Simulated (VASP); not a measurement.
ScAl3N4: single point with PBEsol

Crystal: ScAl3N4.

```
Sc Al N
1.0
    -3.22150    0.00000    0.00000
     0.00000    5.57980    0.00000
     1.61075   -2.78990   -5.06150
Sc Al N
1 3 4
Direct
  0.00000 0.33333 0.00000
  0.50000 0.83333 0.00000
  0.75000 0.41667 0.50000
  0.25000 0.91667 0.50000
  0.80900 0.14233 0.61800
  0.30900 0.64233 0.61800
  0.55900 0.22567 0.11800
  0.05900 0.72567 0.11800
```

- Program: VASP 6.6.1
- Task: single point
- Functional: PBEsol
- Potentials or basis: VASP PAW PBE potentials, release 64 (Sc_sv, Al, N)
- Cutoff: 520 eV
- k mesh: 6 × 6 × 6
- Occupations: gaussian, width 0.1 eV
- Spin: no spin polarisation
- Dipole correction: no
- Further INCAR settings: ALGO = Normal; EDIFF = 1e-06; NBANDS = 30

```json
{
 "Pressure": "2.1 GPa",
 "Largest force": "3.171 eV/Å",
 "Band gap on the k mesh": "3.66 eV (least direct gap 3.92 eV)"
}
```

Forces on the atoms (eV/Å):
```
Sc   0.000 -0.302 -0.996
Al   0.000  0.225 -0.521
Al   0.000 -0.166  0.142
Al   0.000  0.183  0.155
N    0.000 -0.029  3.171
N    0.000  0.028  0.200
N    0.000 -2.772 -1.513
N    0.000  2.833 -0.637
```

Stress tensor (GPa, compression positive):
```
 0.78  0.00  0.00
 0.00  1.30 -0.09
 0.00 -0.09  4.21
```

Levels at points of the mesh, in eV from the valence-band top:
```tsv
k point	band 16	band 17	band 18	band 19	band 20	band 21	band 22	band 23	band 24	band 25
(0.00, 0.00, 0.00)	-0.63	-0.54	-0.45	-0.31	-0.25	3.66	4.78	5.05	5.60	6.23
(0.50, 0.00, 0.00)	-1.67	-1.17	-0.92	-0.32	-0.18	4.78	5.14	5.66	6.26	6.65
(0.00, 0.50, 0.00)	-1.05	-0.72	-0.68	-0.34	-0.18	5.01	5.74	5.87	6.41	6.65
(0.00, 0.50, 0.50)	-1.08	-1.01	-0.82	-0.03	0.00	5.12	5.52	6.18	6.28	6.47
(0.50, 0.50, 0.00)	-1.47	-1.43	-0.83	-0.25	-0.01	4.56	4.94	5.06	5.35	6.18
(0.00, 0.00, 0.50)	-0.96	-0.73	-0.66	-0.40	-0.26	4.80	5.04	5.59	6.19	6.40
```

Wall time 3.1 min on 1 thread of Intel(R) Xeon(R) Platinum 8559C (Emerald Rapids), on a shared host, peak memory 0.31 GiB.

Caveat: the PAW data sets were made with another functional, which shifts forces and pressure a little. A k mesh can miss the band edges.
